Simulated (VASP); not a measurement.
# Li (Im-3m) in VASP: notebook

Li is run at these levels: r2SCAN; tasks: single point, relaxation of volume and atoms at fixed shape.

Everything below comes from runs of VASP 6.6.1. Logs are shortened: lines on timing, memory, paths and dates and some standing lists are left out, and cuts for length are marked.

### 1 The cell of the first run

Symmetry: Im-3m, No. 229, cubic system. The conventional cell has a = 3.478 Å, b = 3.478 Å, c = 3.478 Å, α = 90.00°, β = 90.00°, γ = 90.00°. Within 4.0 Å of Li (site symmetry m-3m) lie 14 Li at 3.01 to 3.48 Å.

### 2 Single point, r2SCAN

Input file POSCAR:

```
Li
1.0
    3.4775994615      0.0000000000      0.0000000000
    0.0000000000      3.4775994615      0.0000000000
    0.0000000000      0.0000000000      3.4775994615
Li
2
Direct
    0.0000000000      0.0000000000      0.0000000000
    0.5000000000      0.5000000000      0.5000000000
```

Input file INCAR.step1:

```
ALGO = Normal ; EDIFF = 1E-5
ENCUT = 830 ; GGA = PE
GGA_COMPAT = F ; ISMEAR = 1
LASPH = T ; LCHARG = F
LREAL = F ; LWAVE = T
NBANDS = 10 ; NELM = 120
PREC = Accurate ; SIGMA = 0.05
```

Input file INCAR.step2:

```
ALGO = Normal ; EDIFF = 1E-6
ENCUT = 830 ; GGA_COMPAT = F
ISIF = 2 ; ISMEAR = 1
ISTART = 1 ; LASPH = T
LCHARG = F ; LMIXTAU = T
LREAL = F ; LWAVE = F
METAGGA = R2SCAN ; NBANDS = 10
NELM = 120 ; PREC = Accurate
SIGMA = 0.05
```

Input file KPOINTS:

```
k-points
0
Gamma
  5 5 5
```

Potentials or basis: VASP PAW PBE potentials, release 64 (Li_sv).

Run with:

```
$ cat potpaw_PBE.64/Li_sv/POTCAR > POTCAR
$ cp INCAR.step1 INCAR
$ mpirun -np 1 vasp_std > vasp.out
$ cp INCAR.step2 INCAR
$ mpirun -np 1 vasp_std > vasp.out
```

OUTCAR:

```text
EDIFF = 1E-6
   ENCUT = 830
   ISIF = 2
   ISMEAR = 1
   ISTART = 1
   LASPH = T
   LREAL = F
   METAGGA = R2SCAN
   NELM = 120
   PREC = Accurate

 ion  position               nearest neighbor table
   1  0.000  0.000  0.000-
   2  0.500  0.500  0.500-

  LATTYP: Found a simple cubic cell.
 ALAT       =     3.4775994615

  Lattice vectors:

 A1 = (   3.4775994615,   0.0000000000,   0.0000000000)
 A2 = (   0.0000000000,   3.4775994615,   0.0000000000)
 A3 = (   0.0000000000,   0.0000000000,   3.4775994615)

Analysis of symmetry for initial positions (statically):
=====================================================================
 Subroutine PRICEL returns following result:

  LATTYP: Found a body centered cubic cell.
 ALAT       =     3.4775994615

  Lattice vectors:

 A1 = (   1.7387997307,   1.7387997308,  -1.7387997307)
 A2 = (  -1.7387997307,   1.7387997307,   1.7387997307)
 A3 = (   1.7387997307,  -1.7387997307,   1.7387997308)

   2 primitive cells build up your supercell.

 Routine SETGRP: Setting up the symmetry group for a
 simple cubic supercell.

 Subroutine GETGRP returns: Found 48 space group operations
 (whereof 48 operations were pure point group operations)
 out of a pool of 48 trial point group operations.

The static configuration has the point symmetry O_h .

Analysis of symmetry for dynamics (positions and initial velocities):
=====================================================================
 Subroutine PRICEL returns following result:

  LATTYP: Found a body centered cubic cell.
 ALAT       =     3.4775994615

  Lattice vectors:

 A1 = (   1.7387997307,   1.7387997308,  -1.7387997307)
 A2 = (  -1.7387997307,   1.7387997307,   1.7387997307)
 A3 = (   1.7387997307,  -1.7387997307,   1.7387997308)

   2 primitive cells build up your supercell.

 Routine SETGRP: Setting up the symmetry group for a
 simple cubic supercell.

 Subroutine GETGRP returns: Found 48 space group operations
 (whereof 48 operations were pure point group operations)
 out of a pool of 48 trial point group operations.

The dynamic configuration has the point symmetry O_h .

 Subroutine INISYM returns: Found 48 space group operations
 (whereof 48 operations are pure point group operations),
 and found     2 'primitive' translations

----------------------------------------------------------------------------------------

                                     Primitive cell

  volume of cell :      21.0285

  direct lattice vectors                    reciprocal lattice vectors
     1.738799731  1.738799731 -1.738799731     0.287554680  0.287554680  0.000000000
    -1.738799731  1.738799731  1.738799731    -0.000000000  0.287554680  0.287554680
     1.738799731 -1.738799731  1.738799731     0.287554680  0.000000000  0.287554680

  length of vectors
     3.011689478  3.011689478  3.011689478     0.406663728  0.406663728  0.406663728

  position of ions in fractional coordinates (direct lattice)
     0.000000000  0.000000000  0.000000000

  ion indices of the primitive-cell ions
   primitive index   ion index
                 1           1

----------------------------------------------------------------------------------------

 KPOINTS: k-points

Automatic generation of k-mesh.
 Grid dimensions read from file:
 generate k-points for:    5    5    5

 Generating k-lattice:

  Cartesian coordinates                     Fractional coordinates (reciprocal lattice)
     0.057510936  0.000000000  0.000000000     0.200000000  0.000000000  0.000000000
     0.000000000  0.057510936  0.000000000     0.000000000  0.200000000  0.000000000
     0.000000000  0.000000000  0.057510936     0.000000000  0.000000000  0.200000000

  Length of vectors
     0.057510936  0.057510936  0.057510936

  Shift w.r.t. Gamma in fractional coordinates (k-lattice)
     0.000000000  0.000000000  0.000000000

 Subroutine IBZKPT returns following result:
 ===========================================

 Found     10 irreducible k-points:

 Following reciprocal coordinates:
            Coordinates               Weight
  0.000000  0.000000  0.000000      1.000000
  0.200000  0.000000  0.000000      6.000000
  0.400000  0.000000  0.000000      6.000000
  0.200000  0.200000  0.000000     12.000000
  0.400000  0.200000  0.000000     24.000000
  0.400000  0.400000  0.000000     12.000000
  0.200000  0.200000  0.200000      8.000000
  0.400000  0.200000  0.200000     24.000000
  0.400000  0.400000  0.200000     24.000000
  0.400000  0.400000  0.400000      8.000000
   k-points           NKPTS =     10   k-points in BZ     NKDIM =     10   number of bands    NBANDS=     10
   number of dos      NEDOS =    301   number of ions     NIONS =      2
   total plane-waves  NPLWV =  46656
   dimension x,y,z NGX =    36 NGY =   36 NGZ =   36
   dimension x,y,z NGXF=    72 NGYF=   72 NGZF=   72
   ions per type =               2
   NGX,Y,Z   is equivalent  to a cutoff of  17.21, 17.21, 17.21 a.u.
   NGXF,Y,Z  is equivalent  to a cutoff of  34.42, 34.42, 34.42 a.u.
 SYSTEM =  unknown system
   PREC   = accura    normal or accurate (medium, high low for compatibility)
   ISTART =      1    job   : 0-new  1-cont  2-samecut
   ICHARG =      0    charge: 1-file 2-atom 10-const
   ISPIN  =      1    spin polarized calculation?
   LNONCOLLINEAR =      F non collinear calculations
   LSORBIT =      F    spin-orbit coupling
   LASPH  =      T    aspherical Exc in radial PAW
   ENCUT  =  830.0 eV  61.00 Ry    7.81 a.u.   8.17  8.17  8.17*2*pi/ulx,y,z
   NELM   =    120;   NELMIN=  2; NELMDL=  0     # of ELM steps
   EDIFF  = 0.1E-05   stopping-criterion for ELM
   LREAL  =      F    real-space projection
   EDIFFG = 0.1E-04   stopping-criterion for IOM
   NSW    =      0    number of steps for IOM
   IBRION =     -1    ionic relax: 0-MD 1-quasi-New 2-CG
   NFREE  =      0    steps in history (QN), initial steepest desc. (CG)
   ISIF   =      2    stress and relaxation
   ISYM   =      2    0-nonsym 1-usesym 2-fastsym
   POTIM  = 0.5000    time-step for ionic-motion
   TEBEG  =    0.0;   TEEND  =   0.0 temperature during run
   PSTRESS=    0.0 pullay stress
   NELECT =       6.0000    total number of electrons
   NUPDOWN=      -1.0000    fix difference up-down
   EMIN   =  10.00;   EMAX   =-10.00  energy-range for DOS
   EFERMI =   0.00;   METHOD = LEGACY
   ISMEAR =     1;   SIGMA  =   0.05  broadening in eV -4-tet -1-fermi 0-gaus
   EFERMI_NEDOS =   21; number of points for ismear=-14 and -15
   IALGO  =     38    algorithm
   IMIX   =      4    mixing-type and parameters
     AMIX     =   0.40;   BMIX     =  1.00
     AMIX_MAG =   1.60;   BMIX_MAG =  1.00
  volume/ion in A,a.u.               =      21.03       141.91
  Fermi-wavevector in a.u.,A,eV,Ry     =   0.855419  1.616508  9.955956  0.731742
  Thomas-Fermi vector in A             =   1.972166
   LORBIT       =      0    0 simple, 1 ext, 2 COOP (PROOUT), +10 PAW based schemes
   METAGGA = R2SCAN    functional components
   LHFCALC =     F    Hartree Fock is set to
   AEXX    =    0.0000 exact exchange contribution
   IVDW    =     0    specifies the selected vdW correction
   LEPSILON=     F    determine dielectric tensor
   LRPA    =     F    only Hartree local field effects (RPA)
 non-spin polarized calculation
 Methfessel and Paxton  Order N= 1 SIGMA  =   0.05
  energy-cutoff  :      830.00
  volume of cell :       42.06
 maximum number of plane-waves:      2305
 NGX is ok and might be reduce to    36

 number of electron       5.9999992 magnetization

 Free energy of the ion-electron system (eV)
  ---------------------------------------------------
  ext. energy  EPLUGINS =         0.00000000
  ---------------------------------------------------
  free energy    TOTEN  =        -4.73759840 eV

  energy without entropy =       -4.73703104  energy(sigma->0) =       -4.73740928

 E-fermi :   0.7604     XC(G=0):  -7.3516

 val. band max:        0.4691906071   @ k =   0.4000   0.0000   0.0000
 cond. band min:       0.7899992919   @ k =   0.4000   0.2000   0.0000
 fundamental gap:      0.3208086848
 Fermi energy:         0.7603692501

 k-point     1 :       0.0000    0.0000    0.0000
  band No.  band energies     occupation
      1     -47.6243      2.00000
      2     -47.5946      2.00000
      3      -3.2735      2.00000
      4       6.4779      0.00000
      5       6.4779      0.00000
      6       6.4779      0.00000
      7       8.5822      0.00000
      8       8.5822      0.00000
      9      15.1377      0.00000
     10      16.4562      0.00000

 k-point     2 :       0.2000    0.0000    0.0000
  band No.  band energies     occupation
      1     -47.6210      2.00000
      2     -47.5969      2.00000
      3      -2.8658      2.00000
      4       3.4455      0.00000
      5       6.9940      0.00000
      6       6.9940      0.00000
      7       9.1189      0.00000
      8      12.1364      0.00000
      9      14.2999      0.00000
     10      14.2999      0.00000

 k-point     3 :       0.4000    0.0000    0.0000
  band No.  band energies     occupation
      1     -47.6128      2.00000
      2     -47.6036      2.00000
      3      -1.6294      2.00000
      4       0.4692      2.00000
      5       8.5330      0.00000
      6       8.5330      0.00000
      7      10.7291      0.00000
      8      11.0477      0.00000
      9      11.0477      0.00000
     10      13.4119      0.00000
[... 66 lines left out ...]
 k-point     9 :       0.4000    0.4000    0.2000
  band No.  band energies     occupation
      1     -47.6076      2.00000
      2     -47.6053      2.00000
      3       0.3147      2.00000
      4       1.6125     -0.00000
      5       3.9637      0.00000
      6       5.5116      0.00000
      7       8.3193      0.00000
      8       9.4889      0.00000
      9      10.9840      0.00000
     10      12.0491      0.00000

 k-point    10 :       0.4000    0.4000    0.4000
  band No.  band energies     occupation
      1     -47.6061      2.00000
      2     -47.6052      2.00000
      3       1.5719     -0.00000
      4       3.1984      0.00000
      5       3.1984      0.00000
      6       5.8331      0.00000
      7       5.8331      0.00000
      8       6.3855      0.00000
      9       9.9265      0.00000
     10      10.2917      0.00000

------------------------ aborting loop because EDIFF is reached ----------------------------------------

  FORCE on cell =-STRESS in cart. coord.  units (eV):
  Direction    XX          YY          ZZ          XY          YZ          ZX
  --------------------------------------------------------------------------------------
  -------------------------------------------------------------------------------------
  Total       -0.0594112     -0.0594112     -0.0594112     -0.0000000      0.0000000     -0.0000000
  in kB       -2.2632914     -2.2632914     -2.2632914     -0.0000000      0.0000000     -0.0000000
  external PRESSURE =      -2.2632914 kB  Pullay stress =       0.0000000 kB

 VOLUME and BASIS-vectors are now :
 -----------------------------------------------------------------------------
  energy-cutoff  :      830.00
  volume of cell :       42.06
      direct lattice vectors                 reciprocal lattice vectors
     3.477599462  0.000000000  0.000000000     0.287554680  0.000000000  0.000000000
     0.000000000  3.477599462  0.000000000     0.000000000  0.287554680  0.000000000
     0.000000000  0.000000000  3.477599462     0.000000000  0.000000000  0.287554680

 POSITION                                       TOTAL-FORCE (eV/Angst)
 -----------------------------------------------------------------------------------
      0.00000      0.00000      0.00000         0.000000     -0.000000     -0.000000
      1.73880      1.73880      1.73880        -0.000000      0.000000      0.000000
 -----------------------------------------------------------------------------------
    total drift:                                0.000000      0.000000      0.000000

  FREE ENERGIE OF THE ION-ELECTRON SYSTEM (eV)
  ---------------------------------------------------
  free  energy   TOTEN  =        -4.7375983972 eV

  energy  without entropy=       -4.7370310403  energy(sigma->0) =       -4.73740928
```

Run time: 1.9 min. Hardware: 1 thread of Intel Xeon 8259CL, shared host; peak memory 0.18 GiB.

Results:

```
Free energy            : -4.7376 eV
Pressure               : -0.2 GPa
Band gap on the k mesh : zero (bands 3 and 4 overlap by 1.10 eV)
```

Caveat: the k points lie up to 0.36 Å⁻¹ apart, too coarse for converged energies and pressures of a metal; the PAW data sets were made with another functional, which shifts forces and pressure a little.

### 3 Relaxation of volume and atoms at fixed shape, r2SCAN

This run uses another cell than the first one, of 21.62 Å³/atom.

Input file POSCAR:

```
Li
1.0
    3.5100000000      0.0000000000      0.0000000000
    0.0000000000      3.5100000000      0.0000000000
    0.0000000000      0.0000000000      3.5100000000
Li
2
Direct
    0.0000000000      0.0000000000      0.0000000000
    0.5000000000      0.5000000000      0.5000000000
```

Input file INCAR.step1:

```
PREC = Accurate ; ENCUT = 830
ISMEAR = 1 ; SIGMA = 0.05
LREAL = F ; LASPH = T
NELM = 120 ; GGA = PE
ALGO = Normal ; EDIFF = 1E-5
LWAVE = T ; LCHARG = F
GGA_COMPAT = F ; IBRION = 2
ISIF = 3 ; EDIFFG = -0.005
NELMIN = 4 ; NSW = 100
```

Input file INCAR.step2:

```
PREC = Accurate ; ENCUT = 830
EDIFF = 1E-7 ; ISMEAR = 1
SIGMA = 0.05 ; LREAL = F
LASPH = T ; NELM = 120
ALGO = Normal ; ISIF = 8
LWAVE = F ; LCHARG = F
METAGGA = R2SCAN ; LMIXTAU = T
IBRION = 2 ; NSW = 80
EDIFFG = -0.02 ; ISTART = 1
GGA_COMPAT = F ; NELMIN = 4
```

Input file KPOINTS:

```
Automatic mesh
0
Gamma
  5 5 5
```

Potentials or basis: VASP PAW PBE potentials, release 64 (Li_sv).

Run with:

```
$ cat potpaw_PBE.64/Li_sv/POTCAR > POTCAR
$ cp INCAR.step1 INCAR
$ mpirun -np 1 vasp_std > vasp.out
$ cp INCAR.step2 INCAR
$ mpirun -np 1 vasp_std > vasp.out
```

OUTCAR:

```text
PREC = Accurate
   ENCUT = 830
   EDIFF = 1E-7
   ISMEAR = 1
   LREAL = F
   LASPH = T
   NELM = 120
   ISIF = 8
   METAGGA = R2SCAN
   IBRION = 2
   NSW = 80
   EDIFFG = -0.02
   ISTART = 1
   NELMIN = 4

 ion  position               nearest neighbor table
   1  0.000  0.000  0.000-
   2  0.500  0.500  0.500-

  LATTYP: Found a simple cubic cell.
 ALAT       =     3.5100000000

  Lattice vectors:

 A1 = (   3.5100000000,   0.0000000000,   0.0000000000)
 A2 = (   0.0000000000,   3.5100000000,   0.0000000000)
 A3 = (   0.0000000000,   0.0000000000,   3.5100000000)

[... 182 lines left out ...]

  FORCE on cell =-STRESS in cart. coord.  units (eV):
  Direction    XX          YY          ZZ          XY          YZ          ZX
  --------------------------------------------------------------------------------------
  -------------------------------------------------------------------------------------
  Total       -0.1556569     -0.1556569     -0.1556569      0.0000000      0.0000000     -0.0000000
  in kB       -5.7671026     -5.7671026     -5.7671026      0.0000000      0.0000000     -0.0000000
  external PRESSURE =      -5.7671026 kB  Pullay stress =       0.0000000 kB
[... 131 lines left out ...]
--------------------------------------- Ionic step        5  -------------------------------------------

 number of electron       5.9999992 magnetization

 Free energy of the ion-electron system (eV)
  ---------------------------------------------------
  ext. energy  EPLUGINS =         0.00000000
  ---------------------------------------------------
  free energy    TOTEN  =        -4.73751718 eV

  energy without entropy =       -4.73694982  energy(sigma->0) =       -4.73732806

 E-fermi :   0.8164     XC(G=0):  -7.4074

 val. band max:        0.5219272269   @ k =   0.4000   0.0000   0.0000
 cond. band min:       0.8460587244   @ k =   0.4000   0.2000   0.0000
 fundamental gap:      0.3241314974
 Fermi energy:         0.8164286826

 k-point     1 :       0.0000    0.0000    0.0000
  band No.  band energies     occupation
      1     -47.4962      2.00000
      2     -47.4637      2.00000
      3      -3.2668      2.00000
      4       6.6169      0.00000
      5       6.6169      0.00000
      6       6.6169      0.00000
      7       8.7429      0.00000
[... 117 lines left out ...]
  FREE ENERGIE OF THE ION-ELECTRON SYSTEM (eV)
  ---------------------------------------------------
  free  energy   TOTEN  =        -4.7375171794 eV

  energy  without entropy=       -4.7369498226  energy(sigma->0) =       -4.73732806

 reached required accuracy - stopping structural energy minimisation
```

OSZICAR.step1:

```text
N       E                     dE             d eps       ncg     rms          rms(c)
DAV:   1     0.656882541582E+01    0.65688E+01   -0.30536E+03   140   0.103E+03
DAV:   2    -0.240898159930E+01   -0.89778E+01   -0.83015E+01   196   0.854E+01
DAV:   3    -0.371420470322E+01   -0.13052E+01   -0.12770E+01   231   0.349E+01
[... 15 lines left out ...]
DAV:   2    -0.378682463530E+01    0.73548E-02   -0.22820E-02   168   0.241E+00    0.805E-01
DAV:   3    -0.378182683410E+01    0.49978E-02   -0.12554E-02   266   0.716E-01    0.144E-01
DAV:   4    -0.378178189386E+01    0.44940E-04   -0.12939E-03   196   0.415E-01    0.316E-02
DAV:   5    -0.378178310087E+01   -0.12070E-05   -0.11698E-04   224   0.992E-02    0.231E-02
DAV:   6    -0.378177940214E+01    0.36987E-05   -0.82649E-06   105   0.404E-02
   3 F= -.37817794E+01 E0= -.37815903E+01  d E =-.746313E-02
```

It took 8 min on 1 thread of Intel Xeon 8259CL, shared host; peak memory 0.18 GiB.

Results:

| Quantity | Value |
| --- | --- |
| Free energy | -4.7375 eV |
| Relaxed volume | 20.57 Å³/atom |
| Relaxed cell | a = 3.452 Å, b = 3.452 Å, c = 3.452 Å, α = 90.00°, β = 90.00°, γ = 90.00° |
| Space group after relaxing (to 0.1 Å) | Im-3m (No. 229) |
| Energy gained by relaxing | 0.7 meV/atom |
| Ionic steps | 5 |
| Pressure after relaxing | -0.1 GPa |
| Band gap on the k mesh | zero (bands 3 and 4 overlap by 1.12 eV) |

Step by step:
| step | energy change (eV) | largest force (eV/Å) | pressure (GPa) | volume (Å³) |
| --- | --- | --- | --- | --- |
| 1 | 0.0000 | 0.0000 | -0.58 | 43.24 |
| 2 | -0.0012 | 0.0000 | -0.41 | 42.76 |
| 3 | -0.0018 | 0.0000 | -0.23 | 41.64 |
| 4 | 0.0044 | 0.0000 | 0.82 | 39.46 |
| 5 | -0.0015 | 0.0000 | -0.11 | 41.13 |

Final structure:
```
Li
1.0
     3.45188    0.00000    0.00000
     0.00000    3.45188    0.00000
     0.00000    0.00000    3.45188
Li
2
Direct
  0.00000 0.00000 0.00000
  0.50000 0.50000 0.50000
```

Levels at points of the mesh, in eV from the Fermi level:
```csv
k point,band 1,band 2,band 3,band 4,band 5,band 6,band 7
"(0.00, 0.00, 0.00)",-48.31,-48.28,-4.08,5.80,5.80,5.80,7.93
```

Caveat: the PAW data sets were made with another functional, which shifts forces and pressure a little.

The gap in the log of VASP goes by the Fermi energy; the results here count the filled bands.